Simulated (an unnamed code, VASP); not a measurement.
BiN in VASP and in the unnamed code

```xyz
2
Lattice="3.4638 0.0000 0.0000 -1.7319 2.9997 0.0000 0.0000 0.0000 3.3006" Properties=species:S:1:pos:R:3 pbc="T T T"
Bi    0.0000    0.0000    1.6503
N     1.7319    0.9999    0.0000
```

Change from the starting cell: species swapped into the AgPt type (P-6m2, No. 187).

Alike in both runs: functional PBE; k mesh 6 × 6 × 4; occupations gaussian, width 0.1 eV; no spin polarisation.

The unnamed code relaxed the structure, and its values are those at the end. VASP's run is a single point on that final structure, the one shown.

|  | VASP | unnamed code |
| --- | --- | --- |
| version | VASP 6.6.1 | unnamed code |
| potentials or method | VASP PAW PBE potentials, release 64 (Bi_d, N) | scalar-relativistic, plane waves, PAW |
| plane-wave cutoff (eV) | 520 | 420 |
| valence electrons in the cell | 20 | 20 |

```csv
,VASP,unnamed code,unnamed code less VASP
gap on the k mesh at the Fermi level (eV),none,none,-
pressure (GPa),0.1,0.1,+0.01
```

A gap of «none» marks a metal or a gap that the smearing closes.

The k mesh is coarse, so the values compare programs but aren't converged. Spin-orbit coupling is off throughout.

Cost of the runs:

- unnamed code: 19 s of wall time on 1 thread of an Arm Neoverse V2, started by `dft run input.yaml --threads 1 --pin off --max-ram 2048MiB --backend cpu --events-out ev --progress --plain --runs-dir out`.

Each run was timed once on a host shared with other jobs, which can slow it. The unnamed code's time covers its whole relaxation, of 14 steps. The unnamed code was a development build. These times show the scale of the cost.
